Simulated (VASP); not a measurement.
Write the native input for VASP 6.6.1 that does the following.

* Task: single point
* Functional: LDA
* Potentials or basis: VASP PAW LDA potentials, release 64 (Sn_d, O)
* Cutoff: 520 eV
* k mesh: 6 × 6 × 6
* Occupations: methfessel-paxton, width 0.01 eV
* Spin: no spin polarisation
* Dipole correction: no
* Further INCAR settings: ALGO = Normal; EDIFF = 1e-07; NBANDS = 28

The structure of SnO lies in POSCAR:

```
SnO
1.0
    3.7640669447      0.0000000000      0.0000000000
    0.0000000000      3.7640669447      0.0000000000
    0.0000000000      0.0000000000      4.6542138971
Sn O
2 2
Direct
    0.5000000000      0.0000000000      0.2463516183
    0.0000000000      0.5000000000      0.7536483817
    0.0000000000      0.0000000000      0.0000000000
    0.5000000000      0.5000000000      0.0000000000
```

These files were run (other wordings do the same):

INCAR

```
SYSTEM = SnO
PREC = Accurate
ENCUT = 520
EDIFF = 1E-7
ISMEAR = 1
SIGMA = 0.01
LREAL = .FALSE.
LASPH = .TRUE.
NELM = 100
ALGO = Normal
ISIF = 2
LWAVE = .FALSE.
LCHARG = .TRUE.
LELF = .TRUE.
LVHAR = .TRUE.
NBANDS = 28
```

KPOINTS

```
regular mesh
0
G
  6 6 6
  0 0 0
```

Potentials or basis: VASP PAW LDA potentials, release 64 (Sn_d, O).

The run is started by

```bash
$ cat potpaw_LDA.64/Sn_d/POTCAR potpaw_LDA.64/O/POTCAR > POTCAR
$ mpirun -np 1 vasp_std > vasp.out
```

It gave:

```yaml
Pressure: 0.4 GPa
Largest_force: 0.113 eV/Å
Band_gap_on_the_k_mesh: zero (bands 20 and 21 overlap by 0.22 eV)
```

Caveat: semilocal functionals underestimate gaps, and a narrow one can read as zero; spin-orbit coupling is left out, which moves the levels of the heavy elements.

It took 73 s on 1 thread of Intel(R) Xeon(R) Platinum 8259CL CPU @ 2.50GHz (Skylake/Cascade Lake), on a shared host, peak memory 0.18 GiB.
